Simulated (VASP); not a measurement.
Set up this calculation in VASP 6.6.1, as the native input.

```
Task                   : single point
Functional             : PBE
Dispersion             : D3(BJ)
Potentials or basis    : VASP PAW PBE potentials, release 64 (W_sv, S)
Cutoff                 : 520 eV
k mesh                 : 12 × 12 × 12
Occupations            : gaussian, width 0.05 eV
Spin                   : no spin polarisation
Dipole correction      : no
Further INCAR settings : ALGO = Normal; EDIFF = 1e-06; NBANDS = 20
```

The structure of WS2 lies in POSCAR:

```
WS2
1.0
    1.5785988138      0.9114044501      6.0395756060
   -1.5785988138      0.9114044501      6.0395756060
    0.0000000000     -1.8228089002      6.0395756060
W S
1 2
Direct
    0.9993440419      0.9993440419      0.9993440419
    0.7527816504      0.7527816504      0.7527816504
    0.5791743077      0.5791743077      0.5791743077
```

These files were run (other wordings do the same):

INCAR

```
PREC = Accurate ; ENCUT = 520
EDIFF = 1E-6 ; ISMEAR = 0
SIGMA = 0.05 ; LREAL = False
LASPH = True ; NELM = 80
ALGO = Normal ; ISIF = 2
LWAVE = False ; LCHARG = False
GGA = PE ; IVDW = 12
NBANDS = 20
```

KPOINTS

```
Automatic mesh
0
Gamma
  12 12 12
```

Potentials or basis: VASP PAW PBE potentials, release 64 (W_sv, S).

The run is started by

```sh
$ cat potpaw_PBE.64/W_sv/POTCAR potpaw_PBE.64/S/POTCAR > POTCAR
$ mpirun -np 1 vasp_std > vasp.out
```

It gave:

```json
{
 "Pressure": "0.0 GPa",
 "Band gap on the k mesh": "0.93 eV (least direct gap 1.92 eV)",
 "Dispersion energy per atom": "-0.437 eV"
}
```

Caveat: spin-orbit coupling is left out, which moves the levels of the heavy elements.

It took 6.2 min on 1 thread of AMD EPYC 9R45 96-Core Processor (Zen 5), with other jobs on the host, peak memory 0.41 GiB.
